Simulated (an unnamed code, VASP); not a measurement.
## In3As in VASP and in the unnamed code

Contents of INCAR:

```
SYSTEM = In3As
ALGO     = Fast           ! electronic algorithm
EDIFF    = 1E-6           ! SCF threshold, eV
ENCUT    = 520            ! plane-wave cutoff, eV
GGA      = PS             ! functional
ISIF     = 2              ! what is computed and relaxed
ISMEAR   = 0              ! smearing method
IVDW     = 12             ! dispersion correction
LASPH    = .TRUE.         ! aspherical terms in the spheres
LCHARG   = .TRUE.         ! write CHGCAR
LELF     = .TRUE.         ! ELF
LREAL    = .FALSE.        ! projectors in reciprocal space
LVHAR    = .TRUE.       
LWAVE    = .FALSE.        ! write WAVECAR
NBANDS   = 30             ! bands
NELM     = 100            ! most SCF steps
PREC     = Accurate       ! precision mode
SIGMA    = 0.15           ! smearing width, eV
```

KPOINTS

```
k-points
0
G
  10 10 10
  0 0 0
```

File POSCAR:

```
In3As
1.0
    4.5024438172      0.0000000000      0.0000000000
    0.0000000000      4.5474682554      0.0000000000
    0.0000000000      0.0000000000      4.5024438172
In As
3 1
Direct
    0.0000000000      0.5000000000      0.5000000000
    0.5000000000      0.0000000000      0.5000000000
    0.5000000000      0.5000000000      0.0000000000
    0.0000000000      0.0000000000      0.0000000000
```

Input for the unnamed code:

```yaml
crystal:
  lattice:
    - [4.5024438172, 0.0, 0.0]
    - [0.0, 4.5474682554, 0.0]
    - [0.0, 0.0, 4.5024438172]
  atoms:
    - { symbol: In, position: [0.0, 0.5, 0.5] }
    - { symbol: In, position: [0.5, 0.0, 0.5] }
    - { symbol: In, position: [0.5, 0.5, 0.0] }
    - { symbol: As, position: [0.0, 0.0, 0.0] }
basis:
  ecutwfc: 420
kpoints:
  mp_grid: { grid: [10, 10, 10] }
hamiltonian:
  xc: pbesol
  dispersion: d3bj
scf:
  occupations: { method: gaussian, width: 0.15 }
output:
  forces: true
  stress: true
  eigenvalues: true
```

Change from the starting cell: strain +0.0100 x Voigt [0, 1, 0, 0, 0, 0], atoms carried along.

Alike in both runs: task single point; functional PBEsol; dispersion D3(BJ); k mesh 10 × 10 × 10; occupations gaussian, width 0.15 eV; no spin polarisation.

|  | VASP | unnamed code |
| --- | --- | --- |
| version | VASP 6.6.1 | unnamed code |
| potentials or method | VASP PAW PBE potentials, release 64 (In_d, As) | scalar-relativistic, plane waves, PAW |
| plane-wave cutoff (eV) | 520 | 420 |
| valence electrons in the cell | 44 | 54 |

The unnamed code gave:

| Item | Value |
| --- | --- |
| gap on the k mesh at the Fermi level (eV) | none |
| pressure (GPa) | -0.6 |
| traceless stress, the component that is largest in VASP (GPa) | 0.08 |

What did VASP give for the same quantities?

gap on the k mesh at the Fermi level (eV): none; pressure (GPa): -0.6; traceless stress, the component that is largest in VASP (GPa): 0.07.

VASP's potentials were made for PBE, not for PBEsol. A gap of «none» marks a metal or a gap that the smearing closes. VASP's potentials hold 44 valence electrons a cell and the unnamed code's 54, so a difference there can come from the potentials and not from the codes.

Time and hardware:

|  | VASP | unnamed code |
| --- | --- | --- |
| wall time | not given | 39 s |
| run on | 1 core | 1 thread |
| processor | Intel Xeon 6975P-C (Granite Rapids) | Intel Xeon at 2.5 GHz (Skylake/Cascade Lake) |
| launch command | `mpirun -np 1 vasp_std > vasp.out` | `dft run input.yaml --threads 1 --pin off --max-ram 2560MiB --backend cpu --events-out ev --progress --plain --runs-dir out` |

Each time is that of a single run on a shared host, so it is rough. A run may also have computed things that aren't shown. The unnamed code was a development build. These times show the scale of the cost.
